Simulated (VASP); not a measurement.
**Mg2ZnS3: relaxation of cell and atoms with PBE**

Mg2ZnS3:

```
CELL_PARAMETERS angstrom
5.07622 0.00000 0.00000
0.00000 5.07622 0.00000
0.00000 0.00000 5.20146
ATOMIC_POSITIONS crystal
Mg 0.50000 0.00000 0.50000
Mg 0.00000 0.50000 0.50000
Zn 0.50000 0.50000 0.00000
S 0.50000 0.00000 0.00000
S 0.00000 0.50000 0.00000
S 0.00000 0.00000 0.00000
```

The cell was generated, and may not be a known phase.

```json
{"Program": "VASP 6.6.1", "Task": "relaxation of cell and atoms", "Functional": "PBE", "Potentials or basis": "VASP PAW PBE potentials, release 64 (Mg, Zn, S)", "Cutoff": "600 eV", "k mesh": "3 × 3 × 3", "Occupations": "gaussian, width 0.15 eV", "Spin": "no spin polarisation", "Dipole correction": "no", "Further INCAR settings": "ALGO = Normal; EDIFF = 1e-07; IBRION = 2; EDIFFG = -0.08; NSW = 36; ISIF = 3"}
```

- Relaxed volume: 22.31 Å³/atom
- Relaxed cell: a = 5.320 Å, b = 5.320 Å, c = 4.729 Å, α = 90.00°, β = 90.00°, γ = 90.00°
- Space group after relaxing (to 0.1 Å): P4/mmm (No. 123)
- Energy gained by relaxing: 22.8 meV/atom
- Ionic steps: 14
- Pressure after relaxing: -0.1 GPa
- Band gap on the k mesh: zero (bands 17 and 18 overlap by 0.33 eV)

Step by step:
```csv
step,energy change (eV),largest force (eV/Å),pressure (GPa),volume (Å³)
1,0.0000,0.0000,-1.77,134.03
2,-0.0479,0.0000,-0.24,129.30
3,-0.0531,0.0000,0.48,127.38
4,-0.0684,0.0000,0.41,127.64
5,-0.0995,0.0000,0.70,128.27
6,0.0008,0.0000,3.48,128.89
7,-0.1064,0.0000,0.92,128.40
8,-0.1067,0.0000,1.92,128.73
9,-0.1139,0.0000,1.27,128.55
10,-0.1146,0.0000,1.58,128.65
11,-0.1251,0.0000,1.17,130.43
12,-0.1282,0.0000,0.79,132.34
13,-0.1351,0.0000,0.31,133.18
14,-0.1366,0.0000,-0.06,133.85
```

Final structure:
```xyz
6
Lattice="5.3199 0.0000 0.0000 0.0000 5.3199 0.0000 0.0000 0.0000 4.7294" Properties=species:S:1:pos:R:3 pbc="T T T"
Mg    2.6599    0.0000    2.3647
Mg    5.3199    2.6599    2.3647
Zn    2.6599    2.6599    4.7294
S     2.6599    0.0000    0.0000
S     0.0000    2.6599    0.0000
S     5.3199    0.0000    0.0000
```

Levels at points of the mesh, in eV from the Fermi level:
| k point | band 15 | band 16 | band 17 | band 18 | band 19 | band 20 |
| --- | --- | --- | --- | --- | --- | --- |
| (0.00, 0.00, 0.00) | -3.05 | -1.17 | -0.81 | 2.55 | 2.55 | 2.59 |

Wall time 4.4 min on 1 thread of Intel Xeon 8481C, on a shared host, peak memory 0.28 GiB.

Caveat: the k points lie up to 0.44 Å⁻¹ apart in the final cell; semilocal functionals underestimate gaps, and a narrow one can read as zero.
